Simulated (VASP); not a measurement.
# Cr (P6/mmm) in VASP: further runs

The runs below take Cr through single point, with PBEsol.

Everything below comes from runs of VASP 6.6.1. Logs are shortened: lines on timing, memory, paths and dates and some standing lists are left out, and cuts for length are marked.

## Step 1: The cell of the first run

The structure is hexagonal, space group P6/mmm (No. 191). The conventional cell has a = 4.185 Å, b = 4.185 Å, c = 2.259 Å, α = 90.00°, β = 90.00°, γ = 120.00°. Cr (site symmetry 6/mmm) has 14 Cr at 2.26 to 2.67 Å within 3.0 Å. Cr (site symmetry -6m2) has 11 Cr at 2.26 to 2.67 Å within 3.0 Å.

This isn't the form of Cr at room conditions, which is bcc.

## Step 2: Single point, PBEsol (11.42 Å³/atom)

Input file INCAR:

```
PREC = Accurate
ENCUT = 520
EDIFF = 1E-7
ISMEAR = -1
SIGMA = 0.1
LREAL = False
LASPH = True
NELM = 80
ALGO = Normal
ISIF = 2
LWAVE = False
LCHARG = False
GGA = PS
NBANDS = 25
```

Input file KPOINTS:

```
Automatic mesh
0
Gamma
  10 10 16
```

Input file POSCAR:

```
Cr
1.0
    4.1849578108      0.0000000000      0.0000000000
   -2.0924789054      3.6242797779      0.0000000000
    0.0000000000      0.0000000000      2.2589748583
Cr
3
Direct
    0.0000000000      1.0000000000      0.0000000000
    0.3333333333      0.6666666667      0.5000000000
    0.6666666667      0.3333333333      0.5000000000
```

Potentials or basis: VASP PAW PBE potentials, release 64 (Cr_pv).

Started as:

```
> cat potpaw_PBE.64/Cr_pv/POTCAR > POTCAR
> mpirun -np 1 vasp_std > vasp.out
```

OUTCAR:

```text
PREC = Accurate
   ENCUT = 520
   EDIFF = 1E-7
   ISMEAR = -1
   LREAL = False
   LASPH = True
   NELM = 80
   ISIF = 2
   GGA = PS

 ion  position               nearest neighbor table
   1  0.000  0.000  0.000-   2 2.67   3 2.67   2 2.67   3 2.67   2 2.67   2 2.67   3 2.67   3 2.67
                             3 2.67   3 2.67   2 2.67   2 2.67
   2  0.333  0.667  0.500-   3 2.42   3 2.42   3 2.42   1 2.67   1 2.67   1 2.67   1 2.67   1 2.67
                             1 2.67
   3  0.667  0.333  0.500-   2 2.42   2 2.42   2 2.42   1 2.67   1 2.67   1 2.67   1 2.67   1 2.67
                             1 2.67

  LATTYP: Found a hexagonal cell.
 ALAT       =     4.1849578108
 C/A-ratio  =     0.5397843803

  Lattice vectors:

 A1 = (   4.1849578108,   0.0000000000,   0.0000000000)
 A2 = (  -2.0924789054,   3.6242797779,   0.0000000000)
 A3 = (   0.0000000000,   0.0000000000,   2.2589748583)

Analysis of symmetry for initial positions (statically):
=====================================================================
 Subroutine PRICEL returns:
 Original cell was already a primitive cell.

 Routine SETGRP: Setting up the symmetry group for a
 hexagonal supercell.

 Subroutine GETGRP returns: Found 24 space group operations
 (whereof 24 operations were pure point group operations)
 out of a pool of 24 trial point group operations.

The static configuration has the point symmetry D_6h.

Analysis of symmetry for dynamics (positions and initial velocities):
=====================================================================
 Subroutine PRICEL returns:
 Original cell was already a primitive cell.

 Routine SETGRP: Setting up the symmetry group for a
 hexagonal supercell.

 Subroutine GETGRP returns: Found 24 space group operations
 (whereof 24 operations were pure point group operations)
 out of a pool of 24 trial point group operations.

The dynamic configuration has the point symmetry D_6h.

 Subroutine INISYM returns: Found 24 space group operations
 (whereof 24 operations are pure point group operations),
 and found     1 'primitive' translations

----------------------------------------------------------------------------------------

                                     Primitive cell

  volume of cell :      34.2629

  direct lattice vectors                    reciprocal lattice vectors
     4.184957811  0.000000000  0.000000000     0.238951035  0.137958444  0.000000000
[... 86 lines left out ...]
   ENCUT  =  520.0 eV  38.22 Ry    6.18 a.u.   7.78  7.78  4.20*2*pi/ulx,y,z
   NELM   =     80;   NELMIN=  2; NELMDL= -5     # of ELM steps
   EDIFF  = 0.1E-06   stopping-criterion for ELM
   LREAL  =      F    real-space projection
   EDIFFG = 0.1E-05   stopping-criterion for IOM
   NSW    =      0    number of steps for IOM
   IBRION =     -1    ionic relax: 0-MD 1-quasi-New 2-CG
   NFREE  =      0    steps in history (QN), initial steepest desc. (CG)
   ISIF   =      2    stress and relaxation
   ISYM   =      2    0-nonsym 1-usesym 2-fastsym
   POTIM  = 0.5000    time-step for ionic-motion
   TEBEG  =    0.0;   TEEND  =   0.0 temperature during run
   PSTRESS=    0.0 pullay stress
   NELECT =      36.0000    total number of electrons
   NUPDOWN=      -1.0000    fix difference up-down
   EMIN   =  10.00;   EMAX   =-10.00  energy-range for DOS
   EFERMI =   0.00;   METHOD = LEGACY
   ISMEAR =    -1;   SIGMA  =   0.10  broadening in eV -4-tet -1-fermi 0-gaus
   EFERMI_NEDOS =   21; number of points for ismear=-14 and -15
   IALGO  =     38    algorithm
   IMIX   =      4    mixing-type and parameters
     AMIX     =   0.40;   BMIX     =  1.00
     AMIX_MAG =   1.60;   BMIX_MAG =  1.00
  volume/ion in A,a.u.               =      11.42        77.07
  Fermi-wavevector in a.u.,A,eV,Ry     =   1.664310  3.145090 37.687163  2.769928
  Thomas-Fermi vector in A             =   2.750876
   LORBIT       =      0    0 simple, 1 ext, 2 COOP (PROOUT), +10 PAW based schemes
   GGA     = PS    functional components
   LHFCALC =     F    Hartree Fock is set to
   AEXX    =    0.0000 exact exchange contribution
   IVDW    =     0    specifies the selected vdW correction
   LEPSILON=     F    determine dielectric tensor
   LRPA    =     F    only Hartree local field effects (RPA)
 non-spin polarized calculation
  energy-cutoff  :      520.00
  volume of cell :       34.26
 maximum number of plane-waves:       956
 NGX is ok and might be reduce to    32
   NGX = 15   NGY = 15   NGZ =  9

 number of electron      35.9999997 magnetization

 Free energy of the ion-electron system (eV)
  ---------------------------------------------------
  ext. energy  EPLUGINS =         0.00000000
  ---------------------------------------------------
  free energy    TOTEN  =       -29.75093613 eV

  energy without entropy =      -29.60343650  energy(sigma->0) =      -29.67718631

 E-fermi :  10.9176     XC(G=0): -13.8684

 val. band max:       10.9147998121   @ k =   0.3000   0.1000   0.1875
 cond. band min:      10.9252259408   @ k =   0.4000   0.0000   0.4375
 fundamental gap:      0.0104261287
 Fermi energy:        10.9176447146

 k-point     1 :       0.0000    0.0000    0.0000
  band No.  band energies     occupation
      1     -32.1071      2.00000
      2     -32.1071      2.00000
      3     -32.0696      2.00000
      4     -32.0696      2.00000
      5     -31.4762      2.00000
      6     -31.4762      2.00000
[... 661 lines left out ...]
     24      13.2622      0.00000
     25      13.3498      0.00000

 [... further k-points ...]

------------------------ aborting loop because EDIFF is reached ----------------------------------------

  FORCE on cell =-STRESS in cart. coord.  units (eV):
  Direction    XX          YY          ZZ          XY          YZ          ZX
  --------------------------------------------------------------------------------------
  -------------------------------------------------------------------------------------
  Total       -0.1227747     -0.1227747      0.0335790      0.0000000     -0.0000000      0.0000000
  in kB       -5.7411034     -5.7411034      1.5701973      0.0000000     -0.0000000      0.0000000
  external PRESSURE =      -3.3040032 kB  Pullay stress =       0.0000000 kB

 VOLUME and BASIS-vectors are now :
 -----------------------------------------------------------------------------
  energy-cutoff  :      520.00
  volume of cell :       34.26
      direct lattice vectors                 reciprocal lattice vectors
     4.184957811  0.000000000  0.000000000     0.238951035  0.137958444  0.000000000
    -2.092478905  3.624279778  0.000000000     0.000000000  0.275916889  0.000000000
     0.000000000  0.000000000  2.258974858     0.000000000  0.000000000  0.442678676

 POSITION                                       TOTAL-FORCE (eV/Angst)
 -----------------------------------------------------------------------------------
      0.00000      0.00000      0.00000         0.000000      0.000000      0.000000
     -0.00000      2.41619      1.12949         0.000000     -0.000000      0.000000
      2.09248      1.20809      1.12949        -0.000000      0.000000     -0.000000
 -----------------------------------------------------------------------------------
    total drift:                               -0.000000      0.000000      0.000000

  FREE ENERGIE OF THE ION-ELECTRON SYSTEM (eV)
  ---------------------------------------------------
  free  energy   TOTEN  =       -29.7509361258 eV

  energy  without entropy=      -29.6034365015  energy(sigma->0) =      -29.67718631
```

OSZICAR:

```text
N       E                     dE             d eps       ncg     rms          rms(c)
DAV:   1     0.411096066694E+03    0.41110E+03   -0.20541E+04  6300   0.180E+03
DAV:   2    -0.157209454479E+02   -0.42682E+03   -0.41661E+03  6405   0.525E+02
DAV:   3    -0.341253563955E+02   -0.18404E+02   -0.17907E+02  7226   0.125E+02
DAV:   4    -0.345664124844E+02   -0.44106E+00   -0.43688E+00  7208   0.184E+01
DAV:   5    -0.345792690888E+02   -0.12857E-01   -0.12851E-01  7707   0.309E+00    0.235E+01
DAV:   6    -0.298399982374E+02    0.47393E+01   -0.26710E+01  6683   0.498E+01    0.291E+00
DAV:   7    -0.301084872208E+02   -0.26849E+00   -0.18667E+00  8093   0.167E+01    0.661E+00
DAV:   8    -0.297797818886E+02    0.32871E+00   -0.13120E+00  7997   0.105E+01    0.151E+00
DAV:   9    -0.297517805338E+02    0.28001E-01   -0.47187E-02  6810   0.256E+00    0.278E-01
DAV:  10    -0.297509489960E+02    0.83154E-03   -0.71688E-03  7612   0.788E-01    0.785E-02
DAV:  11    -0.297509405639E+02    0.84320E-05   -0.24133E-04  8016   0.146E-01    0.513E-02
DAV:  12    -0.297509401705E+02    0.39349E-06   -0.21524E-05  7881   0.437E-02    0.150E-02
DAV:  13    -0.297509368193E+02    0.33512E-05   -0.35765E-06  7736   0.193E-02    0.451E-03
DAV:  14    -0.297509358894E+02    0.92987E-06   -0.29465E-07  5290   0.590E-03    0.920E-04
DAV:  15    -0.297509360116E+02   -0.12218E-06   -0.25204E-08  3219   0.198E-03    0.258E-04
DAV:  16    -0.297509361229E+02   -0.11129E-06   -0.56546E-09  3215   0.871E-04    0.145E-04
DAV:  17    -0.297509361258E+02   -0.29086E-08   -0.19660E-09  3213   0.447E-04
   1 F= -.29750936E+02 E0= -.29677186E+02  d E =-.147500E+00
```

Wall time 54 s (1 thread of AMD EPYC 9R45 (Zen 5), shared host); peak memory 0.18 GiB.

Results:

- Free energy: -29.7509 eV
- Pressure: -0.3 GPa
- Band gap on the k mesh: zero (bands 18 and 19 overlap by 0.83 eV)

Stress tensor (GPa, compression positive):
```
-0.57  0.00  0.00
 0.00 -0.57  0.00
 0.00  0.00  0.16
```

Caveat: the PAW data sets were made with another functional, which shifts forces and pressure a little; the run has no spin polarisation. Spin polarisation is off, so any magnetic state and its effect on volume and gap are missing.

## Step 3: Single point, PBEsol (11.88 Å³/atom)

This run uses another cell than the first one, of 11.88 Å³/atom.

Input file INCAR:

```
ALGO = Normal
EDIFF = 1E-6
ENCUT = 520
GGA = PS
ISIF = 2
ISMEAR = -1
LASPH = True
LCHARG = False
LREAL = False
LWAVE = False
NBANDS = 25
NELM = 100
PREC = Accurate
SIGMA = 0.1
```

Input file KPOINTS:

```
k-points
0
Gamma
  10 10 16
```

Input file POSCAR:

```
Cr
1.0
    4.2400293606      0.0000000000      0.0000000000
   -2.1200146803      3.6719731391      0.0000000000
    0.0000000000      0.0000000000      2.2887016207
Cr
3
Direct
    0.0000000000      1.0000000000      0.0000000000
    0.3333333333      0.6666666667      0.5000000000
    0.6666666667      0.3333333333      0.5000000000
```

Potentials or basis: VASP PAW PBE potentials, release 64 (Cr_pv).

Started as:

```
> cat potpaw_PBE.64/Cr_pv/POTCAR > POTCAR
> mpirun -np 1 vasp_std > vasp.out
```

It took 46 s on 1 thread of AMD EPYC 9R45 (Zen 5), shared host; peak memory 0.18 GiB.

The run converged. Its results:

```
Free energy            : -29.7075 eV
Pressure               : -9.6 GPa
Band gap on the k mesh : zero (bands 18 and 19 overlap by 0.73 eV)
```

Stress tensor (GPa, compression positive):
```
-9.61  0.00  0.00
 0.00 -9.61  0.00
 0.00  0.00 -9.72
```

Levels at points of the mesh, in eV from the Fermi level:
| k point | band 14 | band 15 | band 16 | band 17 | band 18 | band 19 | band 20 | band 21 | band 22 | band 23 |
| --- | --- | --- | --- | --- | --- | --- | --- | --- | --- | --- |
| (0.00, 0.00, 0.00) | -2.13 | -2.06 | -2.06 | -1.81 | -0.33 | -0.33 | 1.31 | 1.31 | 1.36 | 1.36 |
| (0.50, 0.00, 0.00) | -2.40 | -1.97 | -1.78 | -1.62 | 0.40 | 0.75 | 1.34 | 1.44 | 1.50 | 1.75 |
| (0.00, 0.00, 0.50) | -2.48 | -1.65 | -0.92 | -0.92 | 0.07 | 0.07 | 1.54 | 1.54 | 1.94 | 1.94 |
| (0.50, 0.00, 0.50) | -1.93 | -1.41 | -1.28 | -0.18 | -0.10 | 0.85 | 0.91 | 1.52 | 1.57 | 2.52 |

Caveat: the cell stands under tension; the PAW data sets were made with another functional, which shifts forces and pressure a little; the run has no spin polarisation. Spin polarisation is off, so any magnetic state and its effect on volume and gap are missing.

[end of part 1 of 2]
